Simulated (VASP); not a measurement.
# Rb3N (Pm-3m) in VASP: relaxation of cell and atoms with PBE

Aim: the relaxation of cell and atoms of Rb3N with PBE.

Program: VASP 6.6.1. These are calculated values, not measurements. Logs are shortened: lines on timing, memory, paths and dates and some standing lists are left out, and cuts for length are marked.

### 1 The cell of the first run

The structure is cubic, space group Pm-3m (No. 221). Conventional cell: a = 5.280 Å, b = 5.280 Å, c = 5.280 Å, α = 90.00°, β = 90.00°, γ = 90.00°. Rb (site symmetry 4/mmm) has 2 N at 2.64 Å within 3.5 Å. N (site symmetry m-3m) has 6 Rb at 2.64 Å within 3.5 Å.

The cell was generated, and may not be a known phase.

### 2 Relaxation of cell and atoms, PBE

The input, INCAR:

```
ALGO     = Normal         # electronic algorithm
EDIFF    = 1E-7           # SCF threshold, eV
EDIFFG   = -0.08          # ionic threshold
ENCUT    = 600            # plane-wave cutoff, eV
GGA      = PE             # functional
GGA_COMPAT= False        
IBRION   = 2              # ionic algorithm
ISIF     = 3              # what is computed and relaxed
ISMEAR   = 0              # smearing method
LASPH    = True           # aspherical terms in the spheres
LCHARG   = False          # write CHGCAR
LREAL    = False          # projectors in reciprocal space
LWAVE    = False          # write WAVECAR
NELM     = 120            # most SCF steps
NELMIN   = 4            
NSW      = 36             # ionic steps
PREC     = Accurate       # precision mode
SIGMA    = 0.15           # smearing width, eV
```

The input, KPOINTS:

```
k-points
0
Gamma
  3 3 3
```

The input, POSCAR:

```
Rb3N
1.0
    5.2799033500      0.0000000000      0.0000000000
    0.0000000000      5.2799033500      0.0000000000
    0.0000000000      0.0000000000      5.2799033500
Rb N
3 1
Direct
    0.5000000000      0.0000000000      0.0000000000
    0.0000000000      0.5000000000      0.0000000000
    0.0000000000      0.0000000000      0.5000000000
    0.0000000000      0.0000000000      0.0000000000
```

Potentials or basis: VASP PAW PBE potentials, release 64 (Rb_sv, N).

Started as:

```
cat potpaw_PBE.64/Rb_sv/POTCAR potpaw_PBE.64/N/POTCAR > POTCAR
mpirun -np 1 vasp_std > vasp.out
```

OUTCAR:

```text
EDIFF = 1E-7
   EDIFFG = -0.08
   ENCUT = 600
   GGA = PE
   IBRION = 2
   ISIF = 3
   ISMEAR = 0
   LASPH = True
   LREAL = False
   NELM = 120
   NELMIN = 4
   NSW = 36
   PREC = Accurate

 ion  position               nearest neighbor table
   1  0.500  0.000  0.000-   4 2.64   4 2.64   2 3.73   3 3.73   2 3.73   2 3.73   3 3.73   3 3.73
                             3 3.73   2 3.73
   2  0.000  0.500  0.000-   4 2.64   4 2.64   1 3.73   3 3.73   1 3.73   3 3.73   3 3.73   3 3.73
                             1 3.73   1 3.73
   3  0.000  0.000  0.500-   4 2.64   4 2.64   1 3.73   1 3.73   2 3.73   2 3.73   2 3.73   2 3.73
                             1 3.73   1 3.73
   4  0.000  0.000  0.000-   1 2.64   2 2.64   3 2.64   3 2.64   2 2.64   1 2.64

  LATTYP: Found a simple cubic cell.
 ALAT       =     5.2799033500

  Lattice vectors:

 A1 = (   5.2799033500,   0.0000000000,   0.0000000000)
 A2 = (   0.0000000000,   5.2799033500,   0.0000000000)
 A3 = (   0.0000000000,   0.0000000000,   5.2799033500)

Analysis of symmetry for initial positions (statically):
=====================================================================
 Subroutine PRICEL returns:
 Original cell was already a primitive cell.

 Routine SETGRP: Setting up the symmetry group for a
 simple cubic supercell.

 Subroutine GETGRP returns: Found 48 space group operations
 (whereof 48 operations were pure point group operations)
 out of a pool of 48 trial point group operations.

The static configuration has the point symmetry O_h .

Analysis of symmetry for dynamics (positions and initial velocities):
=====================================================================
 Subroutine PRICEL returns:
 Original cell was already a primitive cell.

 Routine SETGRP: Setting up the symmetry group for a
 simple cubic supercell.

 Subroutine GETGRP returns: Found 48 space group operations
 (whereof 48 operations were pure point group operations)
 out of a pool of 48 trial point group operations.

The dynamic configuration has the point symmetry O_h .

 Subroutine INISYM returns: Found 48 space group operations
 (whereof 48 operations are pure point group operations),
 and found     1 'primitive' translations

----------------------------------------------------------------------------------------

                                     Primitive cell

  volume of cell :     147.1899

  direct lattice vectors                    reciprocal lattice vectors
     5.279903350  0.000000000  0.000000000     0.189397406  0.000000000  0.000000000
     0.000000000  5.279903350  0.000000000     0.000000000  0.189397406  0.000000000
     0.000000000  0.000000000  5.279903350     0.000000000  0.000000000  0.189397406

  length of vectors
     5.279903350  5.279903350  5.279903350     0.189397406  0.189397406  0.189397406

  position of ions in fractional coordinates (direct lattice)
     0.500000000  0.000000000  0.000000000
     0.000000000  0.500000000  0.000000000
     0.000000000  0.000000000  0.500000000
     0.000000000  0.000000000  0.000000000

  ion indices of the primitive-cell ions
   primitive index   ion index
                 1           1
                 2           2
                 3           3
                 4           4

----------------------------------------------------------------------------------------

 KPOINTS: k-points

Automatic generation of k-mesh.
 Grid dimensions read from file:
 generate k-points for:    3    3    3

 Generating k-lattice:

  Cartesian coordinates                     Fractional coordinates (reciprocal lattice)
     0.063132469  0.000000000  0.000000000     0.333333333  0.000000000  0.000000000
     0.000000000  0.063132469  0.000000000     0.000000000  0.333333333  0.000000000
     0.000000000  0.000000000  0.063132469     0.000000000  0.000000000  0.333333333

  Length of vectors
     0.063132469  0.063132469  0.063132469

  Shift w.r.t. Gamma in fractional coordinates (k-lattice)
     0.000000000  0.000000000  0.000000000

 Subroutine IBZKPT returns following result:
 ===========================================

 Found      4 irreducible k-points:

 Following reciprocal coordinates:
            Coordinates               Weight
  0.000000  0.000000  0.000000      1.000000
  0.333333  0.000000  0.000000      6.000000
  0.333333  0.333333  0.000000     12.000000
  0.333333  0.333333  0.333333      8.000000
   k-points           NKPTS =      4   k-points in BZ     NKDIM =      4   number of bands    NBANDS=     20
   number of dos      NEDOS =    301   number of ions     NIONS =      4
   total plane-waves  NPLWV =  74088
   dimension x,y,z NGX =    42 NGY =   42 NGZ =   42
   dimension x,y,z NGXF=    84 NGYF=   84 NGZF=   84
   ions per type =               3   1
   NGX,Y,Z   is equivalent  to a cutoff of  13.22, 13.22, 13.22 a.u.
   NGXF,Y,Z  is equivalent  to a cutoff of  26.45, 26.45, 26.45 a.u.
 SYSTEM =  unknown system
   PREC   = accura    normal or accurate (medium, high low for compatibility)
   ISTART =      0    job   : 0-new  1-cont  2-samecut
   ICHARG =      2    charge: 1-file 2-atom 10-const
   ISPIN  =      1    spin polarized calculation?
   LNONCOLLINEAR =      F non collinear calculations
   LSORBIT =      F    spin-orbit coupling
   LASPH  =      T    aspherical Exc in radial PAW
   ENCUT  =  600.0 eV  44.10 Ry    6.64 a.u.  10.55 10.55 10.55*2*pi/ulx,y,z
   NELM   =    120;   NELMIN=  4; NELMDL= -5     # of ELM steps
   EDIFF  = 0.1E-06   stopping-criterion for ELM
   LREAL  =      F    real-space projection
   EDIFFG = -.8E-01   stopping-criterion for IOM
   NSW    =     36    number of steps for IOM
   IBRION =      2    ionic relax: 0-MD 1-quasi-New 2-CG
   NFREE  =      1    steps in history (QN), initial steepest desc. (CG)
   ISIF   =      3    stress and relaxation
   ISYM   =      2    0-nonsym 1-usesym 2-fastsym
   POTIM  = 0.5000    time-step for ionic-motion
   TEBEG  =    0.0;   TEEND  =   0.0 temperature during run
   PSTRESS=    0.0 pullay stress
   NELECT =      32.0000    total number of electrons
   NUPDOWN=      -1.0000    fix difference up-down
   EMIN   =  10.00;   EMAX   =-10.00  energy-range for DOS
   EFERMI =   0.00;   METHOD = LEGACY
   ISMEAR =     0;   SIGMA  =   0.15  broadening in eV -4-tet -1-fermi 0-gaus
   EFERMI_NEDOS =   21; number of points for ismear=-14 and -15
   IALGO  =     38    algorithm
   IMIX   =      4    mixing-type and parameters
     AMIX     =   0.40;   BMIX     =  1.00
     AMIX_MAG =   1.60;   BMIX_MAG =  1.00
  volume/ion in A,a.u.               =      36.80       248.32
  Fermi-wavevector in a.u.,A,eV,Ry     =   0.984386  1.860220 13.184266  0.969016
  Thomas-Fermi vector in A             =   2.115615
   LORBIT       =      0    0 simple, 1 ext, 2 COOP (PROOUT), +10 PAW based schemes
   GGA     = PE    functional components
   LHFCALC =     F    Hartree Fock is set to
   AEXX    =    0.0000 exact exchange contribution
   IVDW    =     0    specifies the selected vdW correction
   LEPSILON=     F    determine dielectric tensor
   LRPA    =     F    only Hartree local field effects (RPA)
 conjugate gradient relaxation of ions
 non-spin polarized calculation
 Gauss-broadening in eV      SIGMA  =   0.15
  energy-cutoff  :      600.00
  volume of cell :      147.19
 maximum number of plane-waves:      4945
 NGX is ok and might be reduce to    42

--------------------------------------- Ionic step        1  -------------------------------------------

 number of electron      32.0000003 magnetization

 Free energy of the ion-electron system (eV)
  ---------------------------------------------------
  ext. energy  EPLUGINS =         0.00000000
  ---------------------------------------------------
  free energy    TOTEN  =        -8.04142348 eV

  energy without entropy =       -7.94133053  energy(sigma->0) =       -7.99137700

------------------------ aborting loop because EDIFF is reached ----------------------------------------

  FORCE on cell =-STRESS in cart. coord.  units (eV):
  Direction    XX          YY          ZZ          XY          YZ          ZX
  --------------------------------------------------------------------------------------
  -------------------------------------------------------------------------------------
  Total        5.3193162      5.3193162      5.3193162      0.0000000     -0.0000000     -0.0000000
  in kB       57.9013212     57.9013212     57.9013212      0.0000000     -0.0000000     -0.0000000
  external PRESSURE =      57.9013212 kB  Pullay stress =       0.0000000 kB

 VOLUME and BASIS-vectors are now :
 -----------------------------------------------------------------------------
  energy-cutoff  :      600.00
  volume of cell :      147.19
      direct lattice vectors                 reciprocal lattice vectors
     5.279903350  0.000000000  0.000000000     0.189397406  0.000000000  0.000000000
     0.000000000  5.279903350  0.000000000     0.000000000  0.189397406  0.000000000
     0.000000000  0.000000000  5.279903350     0.000000000  0.000000000  0.189397406
[... 77 lines left out ...]
 POSITION                                       TOTAL-FORCE (eV/Angst)
 -----------------------------------------------------------------------------------
      2.92236      0.00000     -0.00000        -0.000000      0.000000      0.000000
      0.00000      2.92236      0.00000         0.000000      0.000000      0.000000
      0.00000     -0.00000      2.92236        -0.000000     -0.000000      0.000000
      0.00000      0.00000      0.00000        -0.000000      0.000000      0.000000
 -----------------------------------------------------------------------------------
    total drift:                                0.000000      0.000000     -0.000000

  FREE ENERGIE OF THE ION-ELECTRON SYSTEM (eV)
  ---------------------------------------------------
  free  energy   TOTEN  =        -8.8751968425 eV

  energy  without entropy=       -8.7888736423  energy(sigma->0) =       -8.83203524

--------------------------------------- Ionic step        4  -------------------------------------------

 number of electron      32.0000003 magnetization

 Free energy of the ion-electron system (eV)
  ---------------------------------------------------
  ext. energy  EPLUGINS =         0.00000000
  ---------------------------------------------------
  free energy    TOTEN  =        -8.88873876 eV

  energy without entropy =       -8.80677216  energy(sigma->0) =       -8.84775546

 E-fermi :   0.4106     XC(G=0):  -6.1584

 val. band max:        0.3729751366   @ k =   0.3333   0.0000   0.0000
 cond. band min:       0.4437875639   @ k =   0.0000   0.0000   0.0000
 fundamental gap:      0.0708124274
 Fermi energy:         0.4106448897

 k-point     1 :       0.0000    0.0000    0.0000
  band No.  band energies     occupation
      1     -27.4818      2.00000
      2     -27.4338      2.00000
      3     -27.4338      2.00000
      4     -11.8178      2.00000
      5     -11.8178      2.00000
      6     -11.8178      2.00000
[... 12 lines left out ...]
     19       2.1446      0.00000
     20       3.5398      0.00000
[... 89 lines left out ...]
 POSITION                                       TOTAL-FORCE (eV/Angst)
 -----------------------------------------------------------------------------------
      2.96389      0.00000     -0.00000        -0.000000      0.000000      0.000000
      0.00000      2.96389      0.00000         0.000000      0.000000      0.000000
      0.00000     -0.00000      2.96389        -0.000000     -0.000000      0.000000
      0.00000      0.00000      0.00000        -0.000000      0.000000      0.000000
 -----------------------------------------------------------------------------------
    total drift:                                0.000000      0.000000     -0.000000

  FREE ENERGIE OF THE ION-ELECTRON SYSTEM (eV)
  ---------------------------------------------------
  free  energy   TOTEN  =        -8.8887387571 eV

  energy  without entropy=       -8.8067721608  energy(sigma->0) =       -8.84775546

 reached required accuracy - stopping structural energy minimisation
```

It took 2.1 min on 1 thread of Intel Xeon 8481C, shared host; peak memory 0.26 GiB.

What came out:

| Property | Result |
| --- | --- |
| Free energy | -8.8887 eV |
| Relaxed volume | 52.07 Å³/atom |
| Relaxed cell | a = 5.928 Å, b = 5.928 Å, c = 5.928 Å, α = 90.00°, β = 90.00°, γ = 90.00° |
| Space group after relaxing (to 0.1 Å) | Pm-3m (No. 221) |
| Energy gained by relaxing | 211.8 meV/atom |
| Ionic steps | 4 |
| Pressure after relaxing | 0.1 GPa |
| Band gap on the k mesh | zero (bands 16 and 17 overlap by 0.07 eV) |

The path:
```
step  energy change (eV)  largest force (eV/Å)  pressure (GPa)  volume (Å³)
   1              0.0000                0.0000            5.79       147.19
   2             -0.6766                0.0000            1.92       177.37
   3             -0.8338                0.0000            0.46       199.66
   4             -0.8473                0.0000            0.05       208.29
```

Final structure:
```
Rb N
1.0
     5.92779    0.00000    0.00000
     0.00000    5.92779    0.00000
     0.00000    0.00000    5.92779
Rb N
3 1
Direct
  0.50000 0.00000 0.00000
  0.00000 0.50000 0.00000
  0.00000 0.00000 0.50000
  0.00000 0.00000 0.00000
```

Caveat: the k points lie up to 0.35 Å⁻¹ apart in the final cell; the volume moved by over 15 % at a fixed basis, so the end points are rough; semilocal functionals underestimate gaps, and a narrow one can read as zero.

The gap in the log of VASP goes by the Fermi energy; the results here count the filled bands.